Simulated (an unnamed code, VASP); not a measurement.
# One calculation of GaAs, two programs

File INCAR:

```
SYSTEM = GaAs
PREC = Accurate ; ENCUT = 600
EDIFF = 1E-6 ; ISMEAR = 0
SIGMA = 0.1 ; LREAL = .False.
LASPH = .True. ; NELM = 80
ALGO = Normal ; ISIF = 3
LWAVE = .False. ; LCHARG = .False.
GGA = PE ; IBRION = 2
NSW = 90 ; EDIFFG = -0.04
```

The input KPOINTS:

```
Automatic mesh
0
Gamma
  6 6 4
  0 0 0
```

File POSCAR:

```
GaAs
1.0
    3.3363401468      0.0000000000      0.0000000000
    0.0000000000      3.3363401468      0.0000000000
    0.0000000000      0.0000000000      4.3729886924
Ga As
1 1
Direct
    0.5000000000      0.5000000000      0.5000000000
    0.0000000000      0.0000000000      0.0000000000
```

Input for the unnamed code:

```yaml
crystal:
  lattice:
    - [3.3363401468, 0.0, 0.0]
    - [0.0, 3.3363401468, 0.0]
    - [0.0, 0.0, 4.3729886924]
  atoms:
    - { symbol: Ga, position: [0.5, 0.5, 0.5] }
    - { symbol: As, position: [0.0, 0.0, 0.0] }
basis:
  ecutwfc: 420
kpoints:
  mp_grid: { grid: [6, 6, 4] }
hamiltonian:
  xc: pbe
scf:
  occupations: { method: gaussian, width: 0.1 }
  lower_state_search: "off"
output:
  forces: true
  stress: true
  eigenvalues: true
relax:
  adjacent_minimum: "off"
  f_tol: 0.04
  max_steps: 70
  cell: { stress_tol: 0.4 }
```

Alike in both runs: task relaxation of cell and atoms; functional PBE; k mesh 6 × 6 × 4; occupations gaussian, width 0.1 eV; no spin polarisation.

|  | VASP | unnamed code |
| --- | --- | --- |
| version | VASP 6.6.1 | unnamed code |
| potentials or method | VASP PAW PBE potentials, release 64 (Ga_d, As), cutoff 600 eV | scalar-relativistic, plane waves, PAW |
| valence electrons in the cell | 18 | 28 |

The unnamed code gave:

```
gap on the k mesh at the Fermi level, each at its own relaxed structure (eV) : none
relaxed volume (Å³/atom)                                                     : 19.40
relaxed cell length with the largest relative difference (Å)                 : 3.182
```

Task: Which values does VASP return?

Result: gap on the k mesh at the Fermi level, each at its own relaxed structure (eV): none; relaxed volume (Å³/atom): 19.57; relaxed cell length with the largest relative difference (Å): 3.203.

A gap of «none» marks a metal or a gap that the smearing closes. VASP's potentials hold 18 valence electrons a cell and the unnamed code's 28, so a difference there can come from the potentials and not from the codes.

Noted on VASP's run: the volume moved by over 15 %.

Time and hardware:

- unnamed code: 5.5 s of wall time on 1 thread of an Intel Xeon 6975P-C (Granite Rapids), started by `dft run input.yaml --threads 1 --pin off --max-ram 2560MiB --backend cpu --events-out ev --progress --plain --runs-dir out`.

Each run was timed once on a shared host, so it is rough. The unnamed code's time covers its whole relaxation, of 6 steps. The unnamed code was a development build. These times show the scale of the cost.
